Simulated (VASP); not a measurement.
# Cu36CO in VASP: further runs

The runs below take Cu36CO through single point, with PBE+D3(BJ).

Program: VASP 6.6.1. These are calculated values, not measurements. Logs are shortened: lines on timing, memory, paths and dates and some standing lists are left out, and cuts for length are marked.

**1. The cell of the first run**

The cell holds a slab with vacuum, 38 atoms: a = 7.127 Å, b = 7.559 Å, c = 27.496 Å, α = 90.00°, β = 90.00°, γ = 103.63°.

**2. Single point, PBE+D3(BJ)**

File INCAR:

```
PREC = Accurate ; ENCUT = 520
EDIFF = 1E-6 ; ISMEAR = 0
SIGMA = 0.1 ; LREAL = Auto
LASPH = T ; NELM = 100
ALGO = Normal ; ISIF = 2
LWAVE = F ; LCHARG = T
LDIPOL = T ; IDIPOL = 3
DIPOL = 0.5 0.5 0.455 ; GGA = PE
IVDW = 12 ; LELF = T
LVHAR = T ; LVACPOTAV = T
NBANDS = 228 ; LUSENCCL = F
```

File KPOINTS:

```
Automatic mesh
0
Gamma
  4 4 1
```

File POSCAR:

```
Cu36CO
1.0
    7.1267431371      0.0000000000      0.0000000000
   -1.7816857843      7.3460786802      0.0000000000
    0.0000000000      0.0000000000     27.4960786802
Cu C O
36 1 1
Direct
    0.3088235294      0.2352941176      0.3091349897
    0.8088235294      0.2352941176      0.3091349897
    0.6176470588      0.4705882353      0.3248507679
    0.1176470588      0.4705882353      0.3248507679
    0.9264705882      0.7058823529      0.3405665462
    0.4264705882      0.7058823529      0.3405665462
    0.2352941176      0.9411764706      0.3562823244
    0.7352941176      0.9411764706      0.3562823244
    0.5441176471      0.1764705882      0.3719981027
    0.0441176471      0.1764705882      0.3719981027
    0.8529411765      0.4117647059      0.3877138810
    0.3529411765      0.4117647059      0.3877138810
    0.1617647059      0.6470588235      0.4034296592
    0.6617647059      0.6470588235      0.4034296592
    0.4705882353      0.8823529412      0.4191454375
    0.9705882353      0.8823529412      0.4191454375
    0.7794117647      0.1176470588      0.4348612157
    0.2794117647      0.1176470588      0.4348612157
    0.0881347800      0.3513096842      0.4513972275
    0.5880355912      0.3515594866      0.4517447106
    0.3957456403      0.5844641094      0.4673407799
    0.8969206994      0.5840935167      0.4673168635
    0.7042528774      0.8186235597      0.4823645482
    0.2050810255      0.8184085310      0.4824252875
    0.0140032466      0.0555705577      0.4980070664
    0.5149029583      0.0587632903      0.4992186107
    0.3245647855      0.2952027358      0.5161455407
    0.8237782452      0.2961491936      0.5160976148
    0.6312406168      0.5293710462      0.5313508106
    0.1332256631      0.5279474918      0.5319311474
    0.9402109854      0.7588613981      0.5452537767
    0.4408389205      0.7629507915      0.5454615099
    0.2456601859     -0.0071922120      0.5600452362
    0.7511581141     -0.0072898825      0.5600060345
    0.5570483892      0.2259997045      0.5774530679
    0.0568479719      0.2264845999      0.5743876905
    0.5807683661      0.3081495203      0.6403670447
    0.5974442477      0.3653396479      0.6791495456
```

Potentials or basis: VASP PAW PBE potentials, release 64 (Cu, C, O).

Started as:

```sh
cat potpaw_PBE.64/Cu/POTCAR potpaw_PBE.64/C/POTCAR potpaw_PBE.64/O/POTCAR > POTCAR
mpirun -np 1 vasp_std > vasp.out
```

OUTCAR:

```text
PREC = Accurate
   ENCUT = 520
   EDIFF = 1E-6
   ISMEAR = 0
   LREAL = Auto
   LASPH = T
   NELM = 100
   ISIF = 2
   GGA = PE
   IVDW = 12
 IVDW          = 12

 ion  position               nearest neighbor table
   1  0.309  0.235  0.309-   7 2.52  10 2.52   3 2.52   4 2.52   9 2.52  12 2.52
   2  0.809  0.235  0.309-   8 2.52   9 2.52   4 2.52   3 2.52  10 2.52  11 2.52
   3  0.618  0.471  0.325-   1 2.52   5 2.52   6 2.52   2 2.52   9 2.52  14 2.52  12 2.52  11 2.52

   4  0.118  0.471  0.325-   2 2.52   6 2.52   5 2.52   1 2.52  10 2.52  13 2.52  11 2.52  12 2.52

   5  0.926  0.706  0.341-  14 2.52   7 2.52   3 2.52   4 2.52   8 2.52  13 2.52  11 2.52  16 2.52

   6  0.426  0.706  0.341-  13 2.52   8 2.52   4 2.52   3 2.52   7 2.52  14 2.52  12 2.52  15 2.52

   7  0.235  0.941  0.356-   1 2.52  10 2.52   5 2.52   6 2.52   9 2.52  13 2.52  18 2.52  16 2.52
                            15 2.52
   8  0.735  0.941  0.356-   2 2.52   9 2.52   6 2.52   5 2.52  10 2.52  14 2.52  17 2.52  15 2.52
                            16 2.52
   9  0.544  0.176  0.372-   8 2.52   2 2.52  17 2.52  18 2.52   1 2.52  15 2.52  11 2.52   7 2.52
                            12 2.52   3 2.52  20 2.54
  10  0.044  0.176  0.372-   7 2.52   1 2.52  18 2.52  17 2.52   2 2.52  16 2.52  12 2.52   8 2.52
                            11 2.52   4 2.52  19 2.53
  11  0.853  0.412  0.388-  17 2.52  13 2.52  14 2.52   5 2.52   9 2.52  10 2.52   2 2.52   4 2.52
                             3 2.52  22 2.53  19 2.54  20 2.54
  12  0.353  0.412  0.388-  18 2.52  14 2.52  13 2.52   6 2.52  10 2.52   9 2.52   1 2.52   3 2.52
                             4 2.52  21 2.53  19 2.54  20 2.54
  13  0.162  0.647  0.403-  24 2.51  11 2.52  12 2.52   6 2.52   5 2.52  15 2.52  16 2.52   7 2.52
                             4 2.52  22 2.54  19 2.54  21 2.54
[... 36 lines left out ...]
  32  0.441  0.763  0.545-  29 2.50  33 2.50  34 2.50  30 2.50  21 2.52  24 2.52  23 2.52  26 2.52

  33  0.246  0.993  0.560-  24 2.49  36 2.49  31 2.49  25 2.50  32 2.50  26 2.51  27 2.53  35 2.53

  34  0.751  0.993  0.560-  23 2.49  36 2.49  25 2.49  31 2.50  32 2.50  26 2.50  35 2.53  28 2.54

  35  0.557  0.226  0.577-  37 1.83  26 2.48  28 2.50  27 2.50  34 2.53  33 2.53  29 2.56
  36  0.057  0.226  0.574-  25 2.45  27 2.45  28 2.45  33 2.49  34 2.49  30 2.50
  37  0.581  0.308  0.640-  38 1.15  35 1.83
  38  0.597  0.365  0.679-  37 1.15

  LATTYP: Found a simple monoclinic cell.
 ALAT       =     7.1267431371
 B/A-ratio  =     3.8581548614
 C/A-ratio  =     1.0606601718
 COS(beta)  =    -0.2357022604

  Lattice vectors:

 A1 = (   7.1267431371,   0.0000000000,   0.0000000000)
 A2 = (   0.0000000000,   0.0000000000, -27.4960786802)
 A3 = (  -1.7816857843,   7.3460786802,   0.0000000000)

Analysis of symmetry for initial positions (statically):
=====================================================================
 Subroutine PRICEL returns:
 Original cell was already a primitive cell.

 Routine SETGRP: Setting up the symmetry group for a
 simple monoclinic supercell.

 Subroutine GETGRP returns: Found  1 space group operations
 (whereof  1 operations were pure point group operations)
 out of a pool of  4 trial point group operations.

The static configuration has the point symmetry C_1 .

Analysis of symmetry for dynamics (positions and initial velocities):
=====================================================================
 Subroutine PRICEL returns:
 Original cell was already a primitive cell.

 Routine SETGRP: Setting up the symmetry group for a
 simple monoclinic supercell.

 Subroutine GETGRP returns: Found  1 space group operations
 (whereof  1 operations were pure point group operations)
 out of a pool of  4 trial point group operations.

The dynamic configuration has the point symmetry C_1 .

 Subroutine INISYM returns: Found  1 space group operations
 (whereof  1 operations are pure point group operations),
 and found     1 'primitive' translations

----------------------------------------------------------------------------------------

                                     Primitive cell

  volume of cell :    1439.5191

  direct lattice vectors                    reciprocal lattice vectors
     7.126743137  0.000000000  0.000000000     0.140316549  0.034031762 -0.000000000
    -1.781685784  7.346078680  0.000000000     0.000000000  0.136127047  0.000000000
     0.000000000  0.000000000 27.496078680     0.000000000 -0.000000000  0.036368822

  length of vectors
     7.126743137  7.559052600 27.496078680     0.144384537  0.136127047  0.036368822

  position of ions in fractional coordinates (direct lattice)
     0.308823529  0.235294118  0.309134990
     0.808823529  0.235294118  0.309134990
     0.617647059  0.470588235  0.324850768
     0.117647059  0.470588235  0.324850768
     0.926470588  0.705882353  0.340566546
     0.426470588  0.705882353  0.340566546
[... 30 lines left out ...]
     0.580768366  0.308149520  0.640367045
     0.597444248  0.365339648  0.679149546

  ion indices of the primitive-cell ions
   primitive index   ion index
                 1           1
                 2           2
                 3           3
                 4           4
                 5           5
                 6           6
[... 30 lines left out ...]
                37          37
                38          38

----------------------------------------------------------------------------------------

 KPOINTS: Automatic mesh

Automatic generation of k-mesh.
 Grid dimensions read from file:
 generate k-points for:    4    4    1

 Generating k-lattice:

  Cartesian coordinates                     Fractional coordinates (reciprocal lattice)
     0.035079137  0.008507940 -0.000000000     0.250000000 -0.000000000  0.000000000
     0.000000000  0.034031762  0.000000000     0.000000000  0.250000000  0.000000000
     0.000000000 -0.000000000  0.036368822     0.000000000  0.000000000  1.000000000

  Length of vectors
     0.036096134  0.034031762  0.036368822

  Shift w.r.t. Gamma in fractional coordinates (k-lattice)
     0.000000000  0.000000000  0.000000000

 Subroutine IBZKPT returns following result:
 ===========================================

 Found     10 irreducible k-points:

 Following reciprocal coordinates:
            Coordinates               Weight
  0.000000  0.000000  0.000000      1.000000
  0.250000  0.000000  0.000000      2.000000
  0.500000  0.000000  0.000000      1.000000
  0.000000  0.250000  0.000000      2.000000
  0.250000  0.250000  0.000000      2.000000
  0.500000  0.250000  0.000000      2.000000
 -0.250000  0.250000  0.000000      2.000000
  0.000000  0.500000  0.000000      1.000000
  0.250000  0.500000  0.000000      2.000000
  0.500000  0.500000  0.000000      1.000000
   k-points           NKPTS =     10   k-points in BZ     NKDIM =     10   number of bands    NBANDS=    228
   number of dos      NEDOS =    301   number of ions     NIONS =     38
   total plane-waves  NPLWV = 635040
   dimension x,y,z NGX =    54 NGY =   56 NGZ =  210
   dimension x,y,z NGXF=   108 NGYF=  112 NGZF=  420
   ions per type =              36   1   1
   NGX,Y,Z   is equivalent  to a cutoff of  12.60, 12.32, 12.70 a.u.
   NGXF,Y,Z  is equivalent  to a cutoff of  25.19, 24.63, 25.39 a.u.
 SYSTEM =  unknown system
   PREC   = accura    normal or accurate (medium, high low for compatibility)
   ISTART =      0    job   : 0-new  1-cont  2-samecut
   ICHARG =      2    charge: 1-file 2-atom 10-const
   ISPIN  =      1    spin polarized calculation?
   LNONCOLLINEAR =      F non collinear calculations
   LSORBIT =      F    spin-orbit coupling
   LASPH  =      T    aspherical Exc in radial PAW
   ENCUT  =  520.0 eV  38.22 Ry    6.18 a.u.  13.25 14.05 51.12*2*pi/ulx,y,z
   NELM   =    100;   NELMIN=  2; NELMDL= -5     # of ELM steps
   EDIFF  = 0.1E-05   stopping-criterion for ELM
   LREAL  =      T    real-space projection
   EDIFFG = 0.1E-04   stopping-criterion for IOM
   NSW    =      0    number of steps for IOM
   IBRION =     -1    ionic relax: 0-MD 1-quasi-New 2-CG
   NFREE  =      0    steps in history (QN), initial steepest desc. (CG)
   ISIF   =      2    stress and relaxation
   ISYM   =      2    0-nonsym 1-usesym 2-fastsym
   POTIM  = 0.5000    time-step for ionic-motion
   TEBEG  =    0.0;   TEEND  =   0.0 temperature during run
   PSTRESS=    0.0 pullay stress
   NELECT =     406.0000    total number of electrons
   NUPDOWN=      -1.0000    fix difference up-down
   EMIN   =  10.00;   EMAX   =-10.00  energy-range for DOS
   EFERMI =   0.00;   METHOD = LEGACY
   ISMEAR =     0;   SIGMA  =   0.10  broadening in eV -4-tet -1-fermi 0-gaus
   EFERMI_NEDOS =   21; number of points for ismear=-14 and -15
   IALGO  =     38    algorithm
   IMIX   =      4    mixing-type and parameters
     AMIX     =   0.40;   BMIX     =  1.00
     AMIX_MAG =   1.60;   BMIX_MAG =  1.00
  volume/ion in A,a.u.               =      37.88       255.64
  Fermi-wavevector in a.u.,A,eV,Ry     =   1.073605  2.028819 15.682440  1.152627
  Thomas-Fermi vector in A             =   2.209409
   LORBIT       =      0    0 simple, 1 ext, 2 COOP (PROOUT), +10 PAW based schemes
   GGA     = PE    functional components
   LHFCALC =     F    Hartree Fock is set to
   AEXX    =    0.0000 exact exchange contribution
   IVDW    =    12    specifies the selected vdW correction
   LEPSILON=     F    determine dielectric tensor
   LRPA    =     F    only Hartree local field effects (RPA)
 non-spin polarized calculation
 Gauss-broadening in eV      SIGMA  =   0.10
  energy-cutoff  :      520.00
  volume of cell :     1439.52
 maximum number of plane-waves:     38830
 NGX is ok and might be reduce to    54

 dipolmoment           0.000000      0.000000     -0.151733 electrons x Angstroem

 number of electron     405.9999998 magnetization

 dipolmoment           0.000000      0.000000      0.026644 electrons x Angstroem

 Free energy of the ion-electron system (eV)
  ---------------------------------------------------
  ext. energy  EPLUGINS =         0.00000000
  ---------------------------------------------------
  free energy    TOTEN  =      -139.39567758 eV

  energy without entropy =     -139.35933514  energy(sigma->0) =     -139.37750636

 E-fermi :  -0.7694     XC(G=0):  -4.6251

 val. band max:       -0.7817966151   @ k =   0.2500   0.2500   0.0000
 cond. band min:      -0.7392668377   @ k =   0.0000   0.0000   0.0000
 fundamental gap:      0.0425297774
 Fermi energy:        -0.7694412472

 k-point     1 :       0.0000    0.0000    0.0000
  band No.  band energies     occupation
      1     -25.5475      2.00000
      2     -10.7579      2.00000
      3      -9.7766      2.00000
      4      -8.4452      2.00000
      5      -8.1499      2.00000
      6      -8.1416      2.00000
[... 2169 lines left out ...]
    214       1.2247      0.00000
    215       1.2834      0.00000
 [bands above 215 left out]

------------------------ aborting loop because EDIFF is reached ----------------------------------------

 Edisp (eV)  -15.64505

 E8    (eV) :    -6.9560

  FORCE on cell =-STRESS in cart. coord.  units (eV):
  Direction    XX          YY          ZZ          XY          YZ          ZX
  --------------------------------------------------------------------------------------
  -------------------------------------------------------------------------------------
  Total     -10.23284   -10.92096     0.88045    -1.54622     0.19504     0.02881
  in kB     -11.38910   -12.15497     0.97993    -1.72094     0.21707     0.03206
  external pressure =       -7.52 kB  Pullay stress =        0.00 kB

 VOLUME and BASIS-vectors are now :
 -----------------------------------------------------------------------------
  energy-cutoff  :      520.00
  volume of cell :     1439.52
      direct lattice vectors                 reciprocal lattice vectors
     7.126743137  0.000000000  0.000000000     0.140316549  0.034031762 -0.000000000
    -1.781685784  7.346078680  0.000000000     0.000000000  0.136127047  0.000000000
     0.000000000  0.000000000 27.496078680     0.000000000 -0.000000000  0.036368822

 POSITION                                       TOTAL-FORCE (eV/Angst)
 -----------------------------------------------------------------------------------
      1.78169      1.72849      8.50000        -0.038262      0.116208      0.386194
      5.34506      1.72849      8.50000         0.031575      0.103398      0.385538
      3.56337      3.45698      8.93212        -0.002161     -0.018388      0.036043
     -0.00000      3.45698      8.93212         0.006325     -0.049027      0.021962
      5.34506      5.18547      9.36424        -0.004056      0.020628     -0.001233
      1.78169      5.18547      9.36424        -0.014065      0.006922      0.001726
[... 30 lines left out ...]
      3.58996      2.26369     17.60758        -0.000457     -0.293016     -0.743064
      3.60691      2.68381     18.67395         0.011080      0.317984      0.799907
 -----------------------------------------------------------------------------------
    total drift:                                0.015221     -0.005988      0.010454

  FREE ENERGIE OF THE ION-ELECTRON SYSTEM (eV)
  ---------------------------------------------------
  free  energy   TOTEN  =      -155.0407275425 eV

  energy  without entropy=     -155.0043851001  energy(sigma->0) =     -155.02255632

 vacuum level on the upper side and lower side of the slab         3.750         3.658
```

Wall time 5.2 min (1 × NVIDIA H100 80GB with 1 thread of Intel Xeon 8481C, shared host); peak memory 3.1 GiB.

What came out:

```yaml
Free_energy: -155.0407 eV
Largest_force: 0.861 eV/Å
Band_gap_on_the_k_mesh: zero (bands 203 and 204 overlap by 0.61 eV)
Dispersion_energy_per_atom: -0.412 eV
```

Forces on the atoms (eV/Å):
```
Cu  -0.038  0.116  0.386
Cu   0.032  0.103  0.386
Cu  -0.002 -0.018  0.036
Cu   0.006 -0.049  0.022
Cu  -0.004  0.021 -0.001
Cu  -0.014  0.007  0.002
Cu   0.002 -0.025 -0.204
Cu   0.015 -0.019 -0.213
Cu   0.003 -0.144 -0.344
Cu  -0.006 -0.135 -0.413
Cu   0.006  0.020 -0.112
Cu  -0.005  0.025 -0.109
Cu   0.007  0.017 -0.057
Cu   0.010  0.040 -0.037
Cu  -0.015  0.049  0.079
Cu  -0.011  0.001  0.041
Cu   0.002  0.000  0.173
Cu   0.007 -0.007  0.170
Cu  -0.001 -0.001  0.002
Cu  -0.001 -0.002  0.003
Cu  -0.001  0.000 -0.004
Cu   0.000  0.000 -0.004
Cu   0.000  0.003 -0.002
Cu   0.001  0.002  0.000
Cu   0.000  0.000 -0.005
Cu  -0.002  0.000 -0.004
Cu   0.001  0.000  0.002
Cu  -0.002 -0.001  0.002
Cu   0.000  0.000  0.015
Cu   0.001  0.002  0.015
Cu  -0.001 -0.006  0.025
Cu  -0.001 -0.005  0.026
Cu   0.001 -0.006  0.024
Cu  -0.001 -0.005  0.024
Cu  -0.001 -0.010 -0.018
Cu   0.001  0.005  0.037
C    0.000 -0.293 -0.743
O    0.011  0.318  0.800
```

With open d or f shells a metallic result of PBE can be an artefact of self-interaction; +U or a hybrid may open a gap.

(Part 1 of 2 ends here.)

The gap in the log of VASP goes by the Fermi energy; the results here count the filled bands.